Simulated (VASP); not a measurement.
Write the native input for VASP 6.6.1 that does the following.

| Quantity | Value |
| --- | --- |
| Task | single point |
| Functional | PBE |
| Dispersion | D3(BJ) |
| Potentials or basis | VASP PAW PBE potentials, release 64 (Ti_sv, N) |
| Cutoff | 600 eV |
| k mesh | 18 × 18 × 18 |
| Occupations | gaussian, width 0.1 eV |
| Spin | no spin polarisation |
| Dipole correction | no |
| Further INCAR settings | ALGO = Normal; EDIFF = 1e-06; NBANDS = 16 |

The structure of TiN lies in POSCAR:

```
TiN
1.0
    0.0000000000      2.1027307800      2.1027307800
    2.1027307800      0.0000000000      2.1027307800
    2.1027307800      2.1027307800      0.0000000000
Ti N
1 1
Direct
    0.0000000000      0.0000000000      0.0000000000
    0.5000000000      0.5000000000      0.5000000000
```

One way to write it, as run:

INCAR

```
SYSTEM = TiN
PREC = Accurate ; ENCUT = 600
EDIFF = 1E-6 ; ISMEAR = 0
SIGMA = 0.1 ; LREAL = .False.
LASPH = .True. ; NELM = 120
ALGO = Normal ; ISIF = 2
LWAVE = .False. ; LCHARG = .True.
GGA = PE ; IVDW = 12
LELF = .True. ; LVHAR = .True.
NBANDS = 16 ; GGA_COMPAT = .False.
```

KPOINTS

```
regular mesh
0
Gamma
  18 18 18
  0 0 0
```

Potentials or basis: VASP PAW PBE potentials, release 64 (Ti_sv, N).

Launch:

```console
$ cat potpaw_PBE.64/Ti_sv/POTCAR potpaw_PBE.64/N/POTCAR > POTCAR
$ mpirun -np 1 vasp_std > vasp.out
```

Results of the run:

The pressure is 0.4 GPa and the band gap on the k mesh is zero (an odd number of electrons rules out a gap without spin polarisation). The dispersion energy per atom is -0.481 eV.

Caveat: an odd number of electrons without spin polarisation forces a metal; a magnetic or distorted state may lie lower.

Wall time 50 s on 1 thread of Intel Xeon 8481C (shared host), peak memory 0.21 GiB.
